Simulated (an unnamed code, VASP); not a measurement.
**One calculation of Si4O, two programs**

File INCAR:

```
SYSTEM = Si4O
ALGO = Normal
DIPOL = 0.5 0.5 0.326
EDIFF = 1E-7
ENCUT = 520
GGA = PE
IDIPOL = 3
ISIF = 2
ISMEAR = 0
ISPIN = 2
IVDW = 12
LASPH = .True.
LCHARG = .True.
LDIPOL = .True.
LELF = .True.
LORBIT = 11
LREAL = .False.
LVACPOTAV = .True.
LVHAR = .True.
LWAVE = .False.
MAGMOM = 0 0 0 0 2
NBANDS = 23
NELM = 150
PREC = Accurate
SIGMA = 0.05
```

The input KPOINTS:

```
k-points
0
Gamma
  7 7 1
  0 0 0
```

Contents of POSCAR:

```
Si4O
1.0
    3.8333442603      0.0000000000      0.0000000000
    0.0000000000      3.8333442603      0.0000000000
    0.0000000000      0.0000000000     21.2034818054
Si O
4 1
Direct
    0.0000000000      0.5000000000      0.1886482624
    0.0000000000      0.0000000000      0.2525666261
    0.5000000000      0.0000000000      0.3191936744
    0.5000000000      0.5000000000      0.3821769405
    0.7500000000      0.7500000000      0.4859334849
```

Input for the unnamed code:

```yaml
crystal:
  lattice:
    - [3.8333442603, 0.0, 0.0]
    - [0.0, 3.8333442603, 0.0]
    - [0.0, 0.0, 21.2034818054]
  atoms:
    - { symbol: Si, position: [0.0, 0.5, 0.1886482624] }
    - { symbol: Si, position: [0.0, 0.0, 0.2525666261] }
    - { symbol: Si, position: [0.5, 0.0, 0.3191936744] }
    - { symbol: Si, position: [0.5, 0.5, 0.3821769405] }
    - { symbol: O, position: [0.75, 0.75, 0.4859334849], spin: 2.0 }
basis:
  ecutwfc: 420
kpoints:
  mp_grid: { grid: [7, 7, 1] }
hamiltonian:
  xc: pbe
  pseudopotentials: { kind: paw, paw: { folder: soft_1 } }
  dispersion: d3bj
scf:
  occupations: { method: gaussian, width: 0.05 }
output:
  forces: true
  eigenvalues: true
  populations: true
magnetization:
  spin_polarized: true
efield:
  axis: 3
  dipole_correction: true
  ramp_width: 0.04
```

Alike in both runs: task single point; functional PBE; dispersion D3(BJ); k mesh 7 × 7 × 1; occupations gaussian, width 0.05 eV; collinear spin.

|  | VASP | unnamed code |
| --- | --- | --- |
| version | VASP 6.6.1 | unnamed code |
| potentials or method | VASP PAW PBE potentials, release 64 (Si, O) | scalar-relativistic, plane waves, PAW |
| plane-wave cutoff (eV) | 520 | 420 |
| valence electrons in the cell | 22 | 22 |

VASP gave:

- gap on the k mesh at the Fermi level (eV): none
- rms of the force components (eV/Å): 0.821
- net moment per atom (μB): 0.26
- size of the moment on the site where the two differ most (μB): 1.09
- work function, face that differs most (eV): 7.68

Problem. Estimate the unnamed code's values.

Solution. gap on the k mesh at the Fermi level (eV): none; rms of the force components (eV/Å): 0.826; net moment per atom (μB): 0.25; size of the moment on the site where the two differ most (μB): 1.30; work function, face that differs most (eV): 7.70.

Site moments also hang on the region over which each program counts them. Atom by atom the forces differ by 0.006 eV/Å (rms over components). A gap of «none» marks a metal or a gap that the smearing closes.

Run times:

- unnamed code: 172 s of wall time on 1 thread of an Arm Neoverse N1, started by `dft run input.yaml --threads 1 --pin off --max-ram 3072MiB --backend cpu --events-out ev --progress --plain --runs-dir out`.

Each time is that of a single run on a shared host, so it is rough. A run may also have computed things that aren't shown. The unnamed code was a development build. These times show the scale of the cost.
